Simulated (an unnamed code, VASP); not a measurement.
# Two plane-wave programs on Co

```
CELL_PARAMETERS angstrom
0.00000 1.73397 1.73397
1.73397 0.00000 1.73397
1.73397 1.73397 0.00000
ATOMIC_POSITIONS crystal
Co 0.00000 0.00000 0.00000
```

Alike in both runs: functional PBEsol; k mesh 20 × 20 × 20; occupations gaussian, width 0.1 eV; collinear spin.

The unnamed code relaxed the structure, and its values are those at the end. VASP's run is a single point on that final structure, the one shown.

```csv
,VASP,unnamed code
version,VASP 6.6.1,unnamed code
potentials or method,"VASP PAW PBE potentials, release 64 (Co)","scalar-relativistic, plane waves, PAW"
plane-wave cutoff (eV),520,420
valence electrons in the cell,9,17
```

```tsv
	VASP	unnamed code	unnamed code less VASP
gap on the k mesh at the Fermi level (eV)	none	none	-
pressure (GPa)	-0.9	0.0	+0.89
net moment per atom (μB)	1.62	1.62	+0.005
size of the moment on the site where the two differ most (μB)	1.62	1.68	+0.058
```

VASP's potentials were made for PBE, not for PBEsol. Site moments also hang on the region over which each program counts them. A gap of «none» marks a metal or a gap that the smearing closes. With one functional, cell and mesh, what is left measures potentials, basis and numerics. VASP's potentials hold 9 valence electrons a cell and the unnamed code's 17, so a difference there can come from the potentials and not from the codes.

Time and hardware:

- unnamed code: 54 s of wall time on 1 thread of an Arm Neoverse V1, started by `dft run input.yaml --threads 1 --pin off --max-ram 2560MiB --backend cpu --events-out ev --progress --plain --runs-dir out`.

Each time is that of a single run on a shared host, so it is rough. The unnamed code's time covers its whole relaxation, of 7 steps. The unnamed code was a development build.
